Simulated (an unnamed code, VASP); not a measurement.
**C in VASP and in the unnamed code**

```xyz
12
Lattice="5.8516 0.0000 0.0000 -2.9258 5.0676 0.0000 0.0000 0.0000 2.2163" Properties=species:S:1:pos:R:3 pbc="T T T"
C     3.3989    2.7306    1.7354
C     2.4526    2.7306    0.4809
C    -0.6653    4.3088    0.4809
C     3.5910    0.7588    1.7354
C    -1.1384    3.4893    1.7354
C     1.1384    3.4893    0.4809
C     2.2605    0.7588    0.4809
C     0.4732    2.3370    1.7354
C    -0.4732    2.3370    0.4809
C     0.6653    4.3088    1.7354
C     4.0642    1.5783    0.4809
C     1.7874    1.5783    1.7354
```

Alike in both runs: task relaxation of cell and atoms; functional PBE; k mesh 3 × 3 × 8; occupations gaussian, width 0.1 eV; no spin polarisation.

```csv
,VASP,unnamed code
version,VASP 6.6.1,unnamed code
potentials or method,"VASP PAW PBE potentials, release 64 (C_h)","scalar-relativistic, plane waves, PAW"
plane-wave cutoff (eV),1300,420
valence electrons in the cell,48,48
```

|  | VASP | unnamed code | unnamed code less VASP |
| --- | --- | --- | --- |
| gap on the k mesh at the Fermi level, each at its own relaxed structure (eV) | 0.44 | 0.56 | +0.124 |
| relaxed volume (Å³/atom) | 9.83 | 10.69 | +0.866 |
| relaxed length of the cell vector where the two differ most in proportion (Å) | 7.437 | 7.757 | +0.3202 |

One of these differences is far larger than is usual between the two programs; its cause wasn't traced.

Noted on VASP's run: the volume moved by over 15 %.

Cost of the runs:

- unnamed code: 60 s of wall time on 1 thread of an Arm Neoverse V2, started by `dft run input.yaml --threads 1 --pin off --max-ram 2560MiB --backend cpu --events-out ev --progress --plain --runs-dir out`.

Each time is that of a single run on a host shared with other jobs, which can slow it. The unnamed code's time covers its whole relaxation, of 18 steps. The unnamed code was a development build. These times show the scale of the cost.
